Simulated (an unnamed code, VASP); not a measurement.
# Pb3O2 in VASP and in the unnamed code

```
Pb O
1.0
     4.27472    0.00000    0.00000
    -2.13736    3.70202    0.00000
     0.00000    0.00000    6.65078
Pb O
3 2
Direct
  0.00000 0.00000 0.00000
  0.33333 0.66667 0.64500
  0.66667 0.33333 0.35500
  0.33333 0.66667 0.24500
  0.66667 0.33333 0.75500
```

Alike in both runs: task single point; functional PBE; k mesh 6 × 6 × 4; occupations gaussian, width 0.1 eV; no spin polarisation.

```csv
,VASP,unnamed code
version,VASP 6.6.1,unnamed code
potentials or method,"VASP PAW PBE potentials, release 64 (Pb_d, O)","scalar-relativistic, plane waves, PAW"
plane-wave cutoff (eV),520,420
valence electrons in the cell,54,54
```

```csv
,VASP,unnamed code,unnamed code less VASP
gap on the k mesh at the Fermi level (eV),none,none,-
pressure (GPa),3.4,3.4,+0.05
"traceless stress, the component that is largest in VASP (GPa)",3.39,3.39,+0.005
rms of the force components (eV/Å),0.323,0.323,-0.0007
```

Atom by atom the forces differ by 0.002 eV/Å (rms over components). A gap of «none» marks a metal or a gap that the smearing closes. With one functional, cell and mesh, what is left measures potentials, basis and numerics.

Spin-orbit coupling is off throughout.

Time and hardware:

|  | VASP | unnamed code |
| --- | --- | --- |
| wall time | not given | 3.7 s |
| run on | 1 core | 1 thread |
| processor | AMD EPYC 9R45 (Zen 5) | Intel Xeon Platinum 8488C (Sapphire Rapids) |
| launch command | `mpirun -np 1 vasp_std > vasp.out` | `dft run input.yaml --threads 1 --pin off --max-ram 2560MiB --backend cpu --events-out ev --progress --plain --runs-dir out` |

Each run was timed once on a host shared with other jobs, which can slow it. A time includes anything else that the run computed. The unnamed code was a development build.
